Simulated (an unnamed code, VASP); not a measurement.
## Two plane-wave programs on W2Cl

```
CELL_PARAMETERS angstrom
1.58605 0.91571 6.17833
-1.58605 0.91571 6.17833
0.00000 -1.83142 6.17833
ATOMIC_POSITIONS crystal
W 0.78743 0.78743 0.78743
W 0.21257 0.21257 0.21257
Cl 0.00000 0.00000 0.00000
```

Alike in both runs: functional PBE; k mesh 6 × 6 × 6; occupations gaussian, width 0.1 eV; no spin polarisation.

The unnamed code relaxed the structure, and its values are those at the end. VASP's run is a single point on that final structure, the one shown.

|  | VASP | unnamed code |
| --- | --- | --- |
| version | VASP 6.6.1 | unnamed code |
| potentials or method | VASP PAW PBE potentials, release 64 (W_sv, Cl) | scalar-relativistic, plane waves, PAW |
| plane-wave cutoff (eV) | 520 | 420 |
| valence electrons in the cell | 35 | 35 |

```csv
,VASP,unnamed code,unnamed code less VASP
gap on the k mesh at the Fermi level (eV),none,none,-
pressure (GPa),0.4,0.0,-0.39
rms of the force components (eV/Å),0.034,0.004,-0.0307
```

A gap of «none» marks a metal or a gap that the smearing closes. The functional is the same, so the differences come from potentials, cutoffs and numerics.

The k mesh is coarse, so the values compare programs but aren't converged. Spin-orbit coupling is off throughout.

Run times:

|  | unnamed code | VASP |
| --- | --- | --- |
| wall time | 9.9 s | not given |
| run on | 1 thread | 1 core |
| processor | AMD EPYC 9R45 (Zen 5) | Intel Xeon 6975P-C (Granite Rapids) |
| launch command | `dft run input.yaml --threads 1 --pin off --max-ram 2560MiB --backend cpu --events-out ev --progress --plain --runs-dir out` | `mpirun -np 1 vasp_std > vasp.out` |

Each run was timed once on a shared host, so it is rough. The unnamed code's time covers its whole relaxation, of 11 steps. The unnamed code was a development build. These times show the scale of the cost.
